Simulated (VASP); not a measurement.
# LiCl (P4/mmm) in VASP: a series of runs, part 2 of 2

VASP 6.6.1. Earlier steps stand in the parts before.

### Step 3. Single point, HSE06 (uniaxial z strain +0.9%)

POSCAR reads:

```
LiCl
1.0
    3.2711235777      0.0000000000      0.0000000000
    0.0000000000      3.2711235777      0.0000000000
    0.0000000000      0.0000000000      3.2999094652
Li Cl
1 1
Direct
    0.0000000000      0.0000000000      0.0000000000
    0.5000000000      0.5000000000      0.5000000000
```

INCAR.step1 reads:

```
SYSTEM = LiCl
  ALGO = Normal
  EDIFF = 1E-5
  ENCUT = 520
  GGA = PE
  ISIF = 2
  ISMEAR = 0
  LASPH = .True.
  LCHARG = .False.
  LREAL = .False.
  LWAVE = .True.
  NBANDS = 12
  NELM = 60
  PREC = Accurate
  SIGMA = 0.01
```

INCAR.step2 reads:

```
SYSTEM = LiCl
  ALGO = Normal
  EDIFF = 1E-6
  ENCUT = 520
  GGA = PE
  HFSCREEN = 0.2079
  ISIF = 2
  ISMEAR = 0
  ISTART = 1
  LASPH = .True.
  LCHARG = .False.
  LHFCALC = .True.
  LREAL = .False.
  LWAVE = .False.
  NBANDS = 12
  NELM = 60
  PREC = Accurate
  PRECFOCK = Normal
  SIGMA = 0.01
```

KPOINTS reads:

```
k-points
0
Gamma
  6 6 6
  0 0 0
```

Potentials or basis: VASP PAW PBE potentials, release 64 (Li_sv, Cl).

Command:

```
cat potpaw_PBE.64/Li_sv/POTCAR potpaw_PBE.64/Cl/POTCAR > POTCAR
cp INCAR.step1 INCAR
mpirun -np 1 vasp_std > vasp.out
cp INCAR.step2 INCAR
mpirun -np 1 vasp_std > vasp.out
```

OUTCAR:

```text
SYSTEM = LiCl
   EDIFF = 1E-6
   ENCUT = 520
   GGA = PE
   HFSCREEN = 0.2079
   ISIF = 2
   ISMEAR = 0
   ISTART = 1
   LASPH = .True.
   LHFCALC = .True.
   LREAL = .False.
   NELM = 60
   PREC = Accurate
   PRECFOCK = Normal

 ion  position               nearest neighbor table
   1  0.000  0.000  0.000-
   2  0.500  0.500  0.500-

  LATTYP: Found a simple tetragonal cell.
 ALAT       =     3.2711235777
 C/A-ratio  =     1.0088000000

  Lattice vectors:

 A1 = (   3.2711235777,   0.0000000000,   0.0000000000)
 A2 = (   0.0000000000,   3.2711235777,   0.0000000000)
 A3 = (   0.0000000000,   0.0000000000,   3.2999094652)

Analysis of symmetry for initial positions (statically):
=====================================================================
 Subroutine PRICEL returns:
 Original cell was already a primitive cell.

 Routine SETGRP: Setting up the symmetry group for a
 simple tetragonal supercell.

 Subroutine GETGRP returns: Found 16 space group operations
 (whereof 16 operations were pure point group operations)
 out of a pool of 16 trial point group operations.

The static configuration has the point symmetry D_4h.

[... 181 lines left out ...]
      5      -0.2281      2.00000
      6       6.2604      0.00000
      7      10.5860      0.00000
      8      10.6741      0.00000
      9      15.3091      0.00000
     10      15.4182      0.00000
     11      15.4182      0.00000
     12      19.3542      0.00000
[... 331 lines left out ...]
 k-point    24 :       0.5000    0.0000    0.3333
  band No.  band energies     occupation
      1     -47.5746      2.00000
      2     -13.9820      2.00000
      3      -3.1381      2.00000
      4      -2.2817      2.00000
      5       0.5356      2.00000
      6       7.8080      0.00000
      7      10.3953      0.00000
      8      12.1019      0.00000
      9      13.8543      0.00000
     10      13.8898      0.00000
     11      16.3315      0.00000
     12      18.1544      0.00000

 [... further k-points ...]

------------------------ aborting loop because EDIFF is reached ----------------------------------------

  FORCE on cell =-STRESS in cart. coord.  units (eV):
  Direction    XX          YY          ZZ          XY          YZ          ZX
  --------------------------------------------------------------------------------------
  -------------------------------------------------------------------------------------
  Total       -0.0491849     -0.0491849     -0.2841625      0.0000000      0.0000000      0.0000000
  in kB       -2.2317534     -2.2317534    -12.8938164      0.0000000      0.0000000      0.0000000
  external PRESSURE =      -5.7857744 kB  Pullay stress =       0.0000000 kB

 VOLUME and BASIS-vectors are now :
 -----------------------------------------------------------------------------
  energy-cutoff  :      520.00
  volume of cell :       35.31
      direct lattice vectors                 reciprocal lattice vectors
     3.271123578  0.000000000  0.000000000     0.305705357  0.000000000  0.000000000
     0.000000000  3.271123578  0.000000000     0.000000000  0.305705357  0.000000000
     0.000000000  0.000000000  3.299909465     0.000000000  0.000000000  0.303038617

 POSITION                                       TOTAL-FORCE (eV/Angst)
 -----------------------------------------------------------------------------------
      0.00000      0.00000      0.00000         0.000000      0.000000      0.000000
      1.63556      1.63556      1.64995         0.000000      0.000000      0.000000
 -----------------------------------------------------------------------------------
    total drift:                               -0.000000      0.000000     -0.000000

  FREE ENERGIE OF THE ION-ELECTRON SYSTEM (eV)
  ---------------------------------------------------
  free  energy   TOTEN  =        -7.8608851040 eV

  energy  without entropy=       -7.8608851040  energy(sigma->0) =       -7.86088510
```

OSZICAR.step1:

```text
N       E                     dE             d eps       ncg     rms          rms(c)
DAV:   1     0.402530469939E+02    0.40253E+02   -0.40398E+03   960   0.772E+02
DAV:   2    -0.460309898443E+01   -0.44856E+02   -0.42676E+02  1252   0.140E+02
DAV:   3    -0.689811642977E+01   -0.22950E+01   -0.22910E+01  1272   0.327E+01
DAV:   4    -0.694773134338E+01   -0.49615E-01   -0.49605E-01  1304   0.495E+00
DAV:   5    -0.694845266168E+01   -0.72132E-03   -0.72131E-03  1320   0.541E-01    0.295E+00
DAV:   6    -0.683009259933E+01    0.11836E+00   -0.24797E-01  1112   0.207E+00    0.197E+00
DAV:   7    -0.681834182472E+01    0.11751E-01   -0.77924E-02  1388   0.133E+00    0.103E+00
DAV:   8    -0.682001859993E+01   -0.16768E-02   -0.71599E-03  1128   0.603E-01    0.220E-01
DAV:   9    -0.681997372483E+01    0.44875E-04   -0.32462E-04  1212   0.125E-01    0.990E-02
DAV:  10    -0.682003341813E+01   -0.59693E-04   -0.17846E-04  1060   0.781E-02    0.644E-02
DAV:  11    -0.682002860621E+01    0.48119E-05   -0.25739E-05  1268   0.269E-02
   1 F= -.68200286E+01 E0= -.68200286E+01  d E =-.750197E-53
```

Wall time 13 min (1 thread of Intel Xeon Platinum 8488C (Sapphire Rapids), shared host); peak memory 0.26 GiB.

What came out:

| Quantity | Value |
| --- | --- |
| Free energy | -7.8609 eV |
| Band gap on the k mesh | 5.63 eV (least direct gap 6.41 eV) |

Levels at points of the mesh, in eV from the valence-band top:
| k point | band 3 | band 4 | band 5 | band 6 | band 7 | band 8 |
| --- | --- | --- | --- | --- | --- | --- |
| (0.00, 0.00, 0.00) | -0.96 | -0.86 | -0.86 | 5.63 | 9.96 | 10.05 |
| (0.50, 0.00, 0.00) | -4.23 | -0.45 | -0.36 | 7.11 | 10.96 | 11.54 |
| (0.50, 0.50, 0.00) | -3.56 | -3.56 | -0.06 | 6.46 | 11.23 | 11.23 |
| (0.00, 0.00, 0.50) | -4.22 | -0.38 | -0.38 | 7.17 | 10.92 | 11.70 |
| (0.50, 0.00, 0.50) | -3.59 | -3.55 | 0.00 | 6.41 | 11.25 | 11.34 |
| (0.50, 0.50, 0.50) | -2.69 | -2.69 | -2.64 | 6.42 | 6.42 | 6.45 |

Caveat: the cell differs from its parent crystal (uniaxial z strain +0.9%); the cutoff is under 1.25 times the usual one of these potentials, so pressure, stress and relaxed cells hold a basis-set (Pulay) error; the structure was generated, so it needn't be the stable form of LiCl; the PAW data sets were made with another functional, which shifts forces and pressure a little. A k mesh can miss the band edges.
